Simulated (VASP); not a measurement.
InSb, 4 atoms in the cell. The cell holds a slab with vacuum, 4 atoms: a = 4.645 Å, b = 4.645 Å, c = 19.049 Å, α = 90.00°, β = 90.00°, γ = 120.00°. 

| Quantity | Value |
| --- | --- |
| Program | VASP 6.6.1 |
| Task | single point |
| Functional | PBE |
| Dispersion | D3(BJ) |
| Potentials or basis | VASP PAW PBE potentials, release 64 (In_d, Sb) |
| Cutoff | 400 eV |
| k mesh | 6 × 6 × 1 |
| Occupations | gaussian, width 0.05 eV |
| Spin | no spin polarisation |
| Dipole correction | yes |
| Further INCAR settings | ALGO = Normal; EDIFF = 1e-06; NBANDS = 26; NELMDL = -8 |

Potentials or basis: VASP PAW PBE potentials, release 64 (In_d, Sb).

Launch:

```console
$ cat potpaw_PBE.64/In_d/POTCAR potpaw_PBE.64/Sb/POTCAR > POTCAR
$ mpirun -np 1 vasp_std > vasp.out
```

Hardware: 1 thread of Intel Xeon 8481C (shared host).

**Question.** Estimate the wall time of this run.

**Answer.** Wall time 87 s on 1 thread of Intel Xeon 8481C, on a shared host, peak memory 0.34 GiB. Counts: scf iterations 26, k points 7.
